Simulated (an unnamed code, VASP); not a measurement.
# One calculation of TiCo2, two programs

Contents of POSCAR:

```
TiCo2
1.0
    0.0000000000      3.3520000000      3.3520000000
    3.3520000000      0.0000000000      3.3520000000
    3.3520000000      3.3520000000      0.0000000000
Ti Co
2 4
Direct
    0.5000000000      0.5000000000      0.5000000000
    0.7500000000      0.7500000000      0.7500000000
    0.1250000000      0.1250000000      0.1250000000
    0.6250000000      0.1250000000      0.1250000000
    0.1250000000      0.1250000000      0.6250000000
    0.1250000000      0.6250000000      0.1250000000
```

File INCAR.step1:

```
SYSTEM = TiCo2
PREC = Accurate
ENCUT = 520
ISMEAR = 0
SIGMA = 0.1
LREAL = .FALSE.
LASPH = .TRUE.
NELM = 150
ISPIN = 2
MAGMOM = -0.35 -0.35 0.88 0.88 0.88 0.88
LMAXMIX = 4
NBANDS = 43
GGA = PE
ALGO = Normal
EDIFF = 1E-4
LWAVE = .TRUE.
LCHARG = .FALSE.
```

INCAR.step2

```
SYSTEM = TiCo2
PREC = Accurate
ENCUT = 520
EDIFF = 1E-6
ISMEAR = 0
SIGMA = 0.1
LREAL = .FALSE.
LASPH = .TRUE.
NELM = 150
ALGO = Normal
ISIF = 2
LWAVE = .FALSE.
LCHARG = .TRUE.
ISPIN = 2
MAGMOM = -0.35 -0.35 0.88 0.88 0.88 0.88
LORBIT = 11
LMAXMIX = 4
METAGGA = R2SCAN
LMIXTAU = .TRUE.
LELF = .TRUE.
LVHAR = .TRUE.
NBANDS = 43
ISTART = 1
```

KPOINTS

```
Automatic mesh
0
G
  10 10 10
  0 0 0
```

Input for the unnamed code:

```yaml
crystal:
  lattice:
    - [0.0, 3.352, 3.352]
    - [3.352, 0.0, 3.352]
    - [3.352, 3.352, 0.0]
  atoms:
    - { symbol: Ti, position: [0.5, 0.5, 0.5], spin: -0.35 }
    - { symbol: Ti, position: [0.75, 0.75, 0.75], spin: -0.35 }
    - { symbol: Co, position: [0.125, 0.125, 0.125], spin: 0.88 }
    - { symbol: Co, position: [0.625, 0.125, 0.125], spin: 0.88 }
    - { symbol: Co, position: [0.125, 0.125, 0.625], spin: 0.88 }
    - { symbol: Co, position: [0.125, 0.625, 0.125], spin: 0.88 }
basis:
  ecutwfc: 500
kpoints:
  mp_grid: { grid: [10, 10, 10] }
hamiltonian:
  xc: r2scan
scf:
  occupations: { method: gaussian, width: 0.1 }
output:
  forces: true
  stress: true
  eigenvalues: true
  populations: true
magnetization:
  spin_polarized: true
```

Alike in both runs: task single point; functional r2SCAN; k mesh 10 × 10 × 10; occupations gaussian, width 0.1 eV; collinear spin.

|  | VASP | unnamed code |
| --- | --- | --- |
| version | VASP 6.6.1 | unnamed code |
| potentials or method | VASP PAW PBE potentials, release 64 (Ti_sv, Co), cutoff 520 eV | scalar-relativistic, plane waves, PAW |
| valence electrons in the cell | 60 | 92 |

The unnamed code gave:

| Quantity | Value |
| --- | --- |
| gap on the k mesh at the Fermi level (eV) | none |
| pressure (GPa) | -1.3 |
| net moment per atom (μB) | 0.69 |
| size of the moment on the site where the two differ most (μB) | 1.55 |

Problem. Estimate VASP's values.

Solution. gap on the k mesh at the Fermi level (eV): none; pressure (GPa): -1.3; net moment per atom (μB): 0.68; size of the moment on the site where the two differ most (μB): 1.50.

VASP's potentials were made for PBE, not for r2SCAN. Site moments also hang on the region over which each program counts them. A gap of «none» marks a metal or a gap that the smearing closes. VASP's potentials hold 60 valence electrons a cell and the unnamed code's 92, so a difference there can come from the potentials and not from the codes. The unnamed code's warnings: stability check not made.

Time and hardware:

|  | unnamed code | VASP |
| --- | --- | --- |
| wall time | 294 s | not given |
| run on | 1 thread | 1 core |
| processor | AMD EPYC 7571 | virtual AMD Turin |
| launch command | `dft run input.yaml --threads 1 --pin off --max-ram 2560MiB --backend cpu --events-out ev --progress --plain --runs-dir out` | `mpirun -np 1 vasp_std > vasp.out` |

Each run was timed once on a shared host, so it is rough. A run may also have computed things that aren't shown. The unnamed code was a development build. These times show the scale of the cost.
